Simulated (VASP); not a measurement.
# TlB (Fd-3m) in VASP: a series of runs

Runs on TlB. Level: PBE. Tasks: single point, relaxation of cell and atoms.

Everything below comes from runs of VASP 6.6.1. Logs are shortened: lines on timing, memory, paths and dates and some standing lists are left out, and cuts for length are marked.

## 1. The cell of the first run

It takes space group Fd-3m (No. 227, cubic). Conventional cell: a = 6.821 Å, b = 6.821 Å, c = 6.821 Å, α = 90.00°, β = 90.00°, γ = 90.00°. Tl (site symmetry -43m) has 4 Tl at 2.95 Å and 10 B at 2.95 to 3.41 Å within 3.9 Å. Within 3.9 Å of B (site symmetry -43m) lie 10 Tl at 2.95 to 3.41 Å and 4 B at 2.95 Å.

## 2. Single point, PBE

File INCAR:

```
PREC     = Accurate       # precision mode
ENCUT    = 520            # plane-wave cutoff, eV
EDIFF    = 1E-7           # SCF threshold, eV
ISMEAR   = 0              # smearing method
SIGMA    = 0.1            # smearing width, eV
LREAL    = False          # projectors in reciprocal space
LASPH    = True           # aspherical terms in the spheres
NELM     = 100            # most SCF steps
ALGO     = Normal         # electronic algorithm
ISIF     = 2              # what is computed and relaxed
LWAVE    = False          # write WAVECAR
LCHARG   = False          # write CHGCAR
GGA      = PE             # functional
NBANDS   = 24             # bands
```

File KPOINTS:

```
Automatic mesh
0
Gamma
  12 12 12
```

File POSCAR:

```
TlB
1.0
    0.0000000000      3.4106502453      3.4106502453
    3.4106502453      0.0000000000      3.4106502453
    3.4106502453      3.4106502453      0.0000000000
Tl B
2 2
Direct
    0.5000000000      0.5000000000      0.5000000000
    0.7500000000      0.7500000000      0.7500000000
    0.0000000000      0.0000000000      0.0000000000
    0.2500000000      0.2500000000      0.2500000000
```

Potentials or basis: VASP PAW PBE potentials, release 64 (Tl_d, B).

The run is started by

```
$ cat potpaw_PBE.64/Tl_d/POTCAR potpaw_PBE.64/B/POTCAR > POTCAR
$ mpirun -np 1 vasp_std > vasp.out
```

OUTCAR:

```text
PREC = Accurate
   ENCUT = 520
   EDIFF = 1E-7
   ISMEAR = 0
   LREAL = False
   LASPH = True
   NELM = 100
   ISIF = 2
   GGA = PE

 ion  position               nearest neighbor table
   1  0.500  0.500  0.500-   2 2.95   4 2.95   4 2.95   4 2.95   4 2.95   2 2.95   2 2.95   2 2.95

   2  0.750  0.750  0.750-   1 2.95   3 2.95   1 2.95   1 2.95   1 2.95   3 2.95   3 2.95   3 2.95

   3  0.000  0.000  0.000-   2 2.95   2 2.95   2 2.95   2 2.95
   4  0.250  0.250  0.250-   1 2.95   1 2.95   1 2.95   1 2.95

  LATTYP: Found a face centered cubic cell.
 ALAT       =     6.8213004906

  Lattice vectors:

 A1 = (   0.0000000000,   3.4106502453,   3.4106502453)
 A2 = (   3.4106502453,   0.0000000000,   3.4106502453)
 A3 = (   3.4106502453,   3.4106502453,   0.0000000000)

Analysis of symmetry for initial positions (statically):
=====================================================================
 Subroutine PRICEL returns:
 Original cell was already a primitive cell.

 Routine SETGRP: Setting up the symmetry group for a
 face centered cubic supercell.

 Subroutine GETGRP returns: Found 48 space group operations
 (whereof 24 operations were pure point group operations)
 out of a pool of 48 trial point group operations.

The static configuration has the point symmetry T_d .
 The point group associated with its full space group is O_h .

Analysis of symmetry for dynamics (positions and initial velocities):
=====================================================================
 Subroutine PRICEL returns:
 Original cell was already a primitive cell.

 Routine SETGRP: Setting up the symmetry group for a
 face centered cubic supercell.

 Subroutine GETGRP returns: Found 48 space group operations
 (whereof 24 operations were pure point group operations)
 out of a pool of 48 trial point group operations.

The dynamic configuration has the point symmetry T_d .
 The point group associated with its full space group is O_h .

 Subroutine INISYM returns: Found 48 space group operations
 (whereof 24 operations are pure point group operations),
 and found     1 'primitive' translations

----------------------------------------------------------------------------------------

                                     Primitive cell

  volume of cell :      79.3490

[... 90 lines left out ...]
   ENCUT  =  520.0 eV  38.22 Ry    6.18 a.u.   8.97  8.97  8.97*2*pi/ulx,y,z
   NELM   =    100;   NELMIN=  2; NELMDL= -5     # of ELM steps
   EDIFF  = 0.1E-06   stopping-criterion for ELM
   LREAL  =      F    real-space projection
   EDIFFG = 0.1E-05   stopping-criterion for IOM
   NSW    =      0    number of steps for IOM
   IBRION =     -1    ionic relax: 0-MD 1-quasi-New 2-CG
   NFREE  =      0    steps in history (QN), initial steepest desc. (CG)
   ISIF   =      2    stress and relaxation
   ISYM   =      2    0-nonsym 1-usesym 2-fastsym
   POTIM  = 0.5000    time-step for ionic-motion
   TEBEG  =    0.0;   TEEND  =   0.0 temperature during run
   PSTRESS=    0.0 pullay stress
   NELECT =      32.0000    total number of electrons
   NUPDOWN=      -1.0000    fix difference up-down
   EMIN   =  10.00;   EMAX   =-10.00  energy-range for DOS
   EFERMI =   0.00;   METHOD = LEGACY
   ISMEAR =     0;   SIGMA  =   0.10  broadening in eV -4-tet -1-fermi 0-gaus
   EFERMI_NEDOS =   21; number of points for ismear=-14 and -15
   IALGO  =     38    algorithm
   IMIX   =      4    mixing-type and parameters
     AMIX     =   0.40;   BMIX     =  1.00
     AMIX_MAG =   1.60;   BMIX_MAG =  1.00
  volume/ion in A,a.u.               =      19.84       133.87
  Fermi-wavevector in a.u.,A,eV,Ry     =   1.209514  2.285650 19.904298  1.462925
  Thomas-Fermi vector in A             =   2.345089
   LORBIT       =      0    0 simple, 1 ext, 2 COOP (PROOUT), +10 PAW based schemes
   GGA     = PE    functional components
   LHFCALC =     F    Hartree Fock is set to
   AEXX    =    0.0000 exact exchange contribution
   IVDW    =     0    specifies the selected vdW correction
   LEPSILON=     F    determine dielectric tensor
   LRPA    =     F    only Hartree local field effects (RPA)
 non-spin polarized calculation
 Gauss-broadening in eV      SIGMA  =   0.10
  energy-cutoff  :      520.00
  volume of cell :       79.35
 maximum number of plane-waves:      2163
   NGX = 17   NGY = 17   NGZ = 17

 number of electron      32.0000005 magnetization

 Free energy of the ion-electron system (eV)
  ---------------------------------------------------
  ext. energy  EPLUGINS =         0.00000000
  ---------------------------------------------------
  free energy    TOTEN  =       -10.13162591 eV

  energy without entropy =      -10.11834082  energy(sigma->0) =      -10.12498336

 E-fermi :   5.4977     XC(G=0): -10.3410

 val. band max:        5.4963170094   @ k =  -0.2500   0.2500   0.0000
 cond. band min:       5.5091015036   @ k =  -0.2500   0.5000   0.2500
 fundamental gap:      0.0127844943
 Fermi energy:         5.4976912324

 k-point     1 :       0.0000    0.0000    0.0000
  band No.  band energies     occupation
      1      -6.3292      2.00000
      2      -6.3292      2.00000
      3      -6.3292      2.00000
      4      -6.2270      2.00000
      5      -6.2270      2.00000
      6      -5.6013      2.00000
[... 637 lines left out ...]
     23      12.0710      0.00000
     24      13.2187      0.00000

 [... further k-points ...]

------------------------ aborting loop because EDIFF is reached ----------------------------------------

  FORCE on cell =-STRESS in cart. coord.  units (eV):
  Direction    XX          YY          ZZ          XY          YZ          ZX
  --------------------------------------------------------------------------------------
  -------------------------------------------------------------------------------------
  Total       -0.0176954     -0.0176954     -0.0176954      0.0000000      0.0000000     -0.0000000
  in kB       -0.3572978     -0.3572978     -0.3572978      0.0000000      0.0000000     -0.0000000
  external PRESSURE =      -0.3572978 kB  Pullay stress =       0.0000000 kB

 VOLUME and BASIS-vectors are now :
 -----------------------------------------------------------------------------
  energy-cutoff  :      520.00
  volume of cell :       79.35
      direct lattice vectors                 reciprocal lattice vectors
     0.000000000  3.410650245  3.410650245    -0.146599611  0.146599611  0.146599611
     3.410650245  0.000000000  3.410650245     0.146599611 -0.146599611  0.146599611
     3.410650245  3.410650245  0.000000000     0.146599611  0.146599611 -0.146599611

 POSITION                                       TOTAL-FORCE (eV/Angst)
 -----------------------------------------------------------------------------------
      3.41065      3.41065      3.41065        -0.000000     -0.000000     -0.000000
      5.11598      5.11598      5.11598         0.000000      0.000000      0.000000
      0.00000      0.00000      0.00000        -0.000000      0.000000     -0.000000
      1.70533      1.70533      1.70533        -0.000000      0.000000      0.000000
 -----------------------------------------------------------------------------------
    total drift:                                0.000000      0.000000      0.000000

  FREE ENERGIE OF THE ION-ELECTRON SYSTEM (eV)
  ---------------------------------------------------
  free  energy   TOTEN  =       -10.1316259069 eV

  energy  without entropy=      -10.1183408210  energy(sigma->0) =      -10.12498336
```

OSZICAR:

```text
N       E                     dE             d eps       ncg     rms          rms(c)
DAV:   1     0.147268439806E+03    0.14727E+03   -0.16472E+04  3456   0.125E+03
DAV:   2    -0.673468032833E+01   -0.15400E+03   -0.14806E+03  4208   0.267E+02
DAV:   3    -0.103584586651E+02   -0.36238E+01   -0.35890E+01  4064   0.358E+01
DAV:   4    -0.103784055580E+02   -0.19947E-01   -0.19942E-01  3920   0.300E+00
DAV:   5    -0.103786558100E+02   -0.25025E-03   -0.25025E-03  4152   0.344E-01    0.665E+00
DAV:   6    -0.101451022684E+02    0.23355E+00   -0.33438E-01  3848   0.472E+00    0.480E+00
DAV:   7    -0.101350303040E+02    0.10072E-01   -0.97655E-02  4024   0.179E+00    0.230E+00
DAV:   8    -0.101320102399E+02    0.30201E-02   -0.87978E-03  3864   0.644E-01    0.228E-01
DAV:   9    -0.101316307706E+02    0.37947E-03   -0.13220E-03  3872   0.274E-01    0.595E-02
DAV:  10    -0.101316270431E+02    0.37275E-05   -0.18210E-04  3824   0.978E-02    0.219E-02
DAV:  11    -0.101316264492E+02    0.59392E-06   -0.12782E-05  4080   0.191E-02    0.364E-03
DAV:  12    -0.101316259131E+02    0.53611E-06   -0.10440E-06  4000   0.793E-03    0.726E-04
DAV:  13    -0.101316259069E+02    0.61982E-08   -0.14860E-07  2832   0.202E-03
   1 F= -.10131626E+02 E0= -.10124983E+02  d E =-.132851E-01
```

stdout:

```text
POSCAR found type information on POSCAR TlB
 POSCAR found :  2 types and       4 ions
 scaLAPACK will be used
 LDA part: xc-table for (Slater+PW92), standard interpolation
 POSCAR, INCAR and KPOINTS ok, starting setup
 FFT: planning ... GRIDC
 FFT: planning ... GRID_SOFT
 FFT: planning ... GRID
 WAVECAR not read
 entering main loop
```

It took 91 s on 1 thread of Intel Xeon Platinum 8488C (Sapphire Rapids), shared host; peak memory 0.27 GiB.

Results:

- Free energy: -10.1316 eV
- Pressure: 0.0 GPa
- Band gap on the k mesh: zero (bands 16 and 17 overlap by 1.34 eV)

Levels at points of the mesh, in eV from the Fermi level:
| k point | band 12 | band 13 | band 14 | band 15 | band 16 | band 17 | band 18 | band 19 | band 20 | band 21 |
| --- | --- | --- | --- | --- | --- | --- | --- | --- | --- | --- |
| (0.00, 0.00, 0.00) | -3.22 | -3.13 | 0.06 | 0.06 | 0.06 | 0.53 | 0.53 | 0.53 | 0.58 | 2.35 |
| (0.50, 0.00, 0.00) | -7.68 | -3.44 | -2.37 | -0.62 | -0.62 | -0.24 | -0.24 | 2.22 | 2.56 | 4.51 |
| (0.50, 0.50, 0.00) | -7.15 | -4.22 | -4.22 | -3.07 | -3.07 | 2.97 | 2.97 | 3.23 | 3.23 | 4.81 |

Caveat: spin-orbit coupling is left out, which moves the levels of the heavy elements.

## 3. Relaxation of cell and atoms, PBE

This run uses another cell than the first one, of 19.11 Å³/atom.

File INCAR:

```
SYSTEM = TlB
PREC = Accurate
ENCUT = 600
EDIFF = 1E-6
ISMEAR = 0
SIGMA = 0.1
LREAL = .False.
LASPH = .True.
NELM = 80
ALGO = Normal
ISIF = 3
LWAVE = .False.
LCHARG = .False.
GGA = PE
IBRION = 2
NSW = 100
EDIFFG = -0.01
```

File KPOINTS:

```
regular mesh
0
Gamma
  12 12 12
  0 0 0
```

File POSCAR:

```
TlB
1.0
    0.0000000000      3.3687341426      3.3687341426
    3.3687341426      0.0000000000      3.3687341426
    3.3687341426      3.3687341426      0.0000000000
Tl B
2 2
Direct
    0.5000000000      0.5000000000      0.5000000000
    0.7500000000      0.7500000000      0.7500000000
    0.0000000000      0.0000000000      0.0000000000
    0.2500000000      0.2500000000      0.2500000000
```

Potentials or basis: VASP PAW PBE potentials, release 64 (Tl_d, B).

The run is started by

```
$ cat potpaw_PBE.64/Tl_d/POTCAR potpaw_PBE.64/B/POTCAR > POTCAR
$ mpirun -np 1 vasp_std > vasp.out
```

It took 3.4 min on 1 thread of Intel Xeon Platinum 8488C (Sapphire Rapids), shared host; peak memory 0.32 GiB.

The run converged. Its results:

| Quantity | Value |
| --- | --- |
| Free energy | -10.1312 eV |
| Relaxed volume | 19.86 Å³/atom |
| Relaxed cell | a = 4.825 Å, b = 4.825 Å, c = 4.825 Å, α = 60.00°, β = 60.00°, γ = 60.00° |
| Space group after relaxing (to 0.1 Å) | Fd-3m (No. 227) |
| Energy gained by relaxing | 4.0 meV/atom |
| Ionic steps | 3 |
| Pressure after relaxing | 0.0 GPa |
| Band gap on the k mesh | zero (bands 16 and 17 overlap by 1.34 eV) |

The path:
```tsv
step	energy change (eV)	largest force (eV/Å)	pressure (GPa)	volume (Å³)
1	0.0000	0.0000	1.85	76.46
2	-0.0157	0.0000	0.26	78.92
3	-0.0160	0.0000	-0.04	79.43
```

Final structure:
```cif
data_structure
_symmetry_space_group_name_H-M 'P 1'
_symmetry_Int_Tables_number 1
_cell_length_a 4.8250
_cell_length_b 4.8250
_cell_length_c 4.8250
_cell_angle_alpha 60.000
_cell_angle_beta 60.000
_cell_angle_gamma 60.000
_cell_volume 79.43
loop_
_atom_site_label
_atom_site_type_symbol
_atom_site_fract_x
_atom_site_fract_y
_atom_site_fract_z
_atom_site_occupancy
Tl1 Tl 0.50000 0.50000 0.50000 1
Tl2 Tl 0.75000 0.75000 0.75000 1
B1 B 0.00000 0.00000 0.00000 1
B2 B 0.25000 0.25000 0.25000 1
```

Levels at points of the mesh, in eV from the Fermi level:
```csv
k point,band 12,band 13,band 14,band 15,band 16,band 17,band 18,band 19,band 20
"(0.00, 0.00, 0.00)",-3.22,-3.14,0.06,0.06,0.06,0.53,0.53,0.53,0.58
"(0.50, 0.00, 0.00)",-7.67,-3.44,-2.37,-0.62,-0.62,-0.24,-0.24,2.21,2.56
"(0.50, 0.50, 0.00)",-7.15,-4.22,-4.22,-3.07,-3.07,2.97,2.97,3.23,3.23
```

Caveat: spin-orbit coupling is left out, which moves the levels of the heavy elements.
